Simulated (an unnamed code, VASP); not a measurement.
# B in VASP and in the unnamed code

```
B
1.0
     0.00000    1.41751    1.41751
     1.41751    0.00000    1.41751
     1.41751    1.41751    0.00000
B
1
Direct
  0.00000 0.00000 0.00000
```

Alike in both runs: functional LDA; k mesh 18 × 18 × 18; occupations fermi-dirac, width 0.1 eV; no spin polarisation.

The unnamed code relaxed the structure, and its values are those at the end. VASP's run is a single point on that final structure, the one shown.

|  | VASP | unnamed code |
| --- | --- | --- |
| version | VASP 6.6.1 | unnamed code |
| potentials or method | VASP PAW LDA potentials, release 64 (B), cutoff 520 eV | plane waves (420 eV) with PAW, scalar-relativistic |
| valence electrons in the cell | 3 | 3 |

|  | VASP | unnamed code | unnamed code less VASP |
| --- | --- | --- | --- |
| pressure (GPa) | 0.4 | 0.0 | -0.43 |

LDA's correlation is that of Perdew and Zunger in VASP and of Perdew and Wang (1992) in the unnamed code.

Run times:

|  | VASP | unnamed code |
| --- | --- | --- |
| wall time | not given | 2.8 s |
| run on | 1 core | 2 threads |
| processor | Intel Xeon 6975P-C (Granite Rapids) | Arm Neoverse V1 |
| launch command | `mpirun -np 1 vasp_std > vasp.out` | not recorded |

Each time is that of a single run on a shared host, so it is rough. The unnamed code's time covers its whole relaxation, of 8 steps. The unnamed code was a development build.
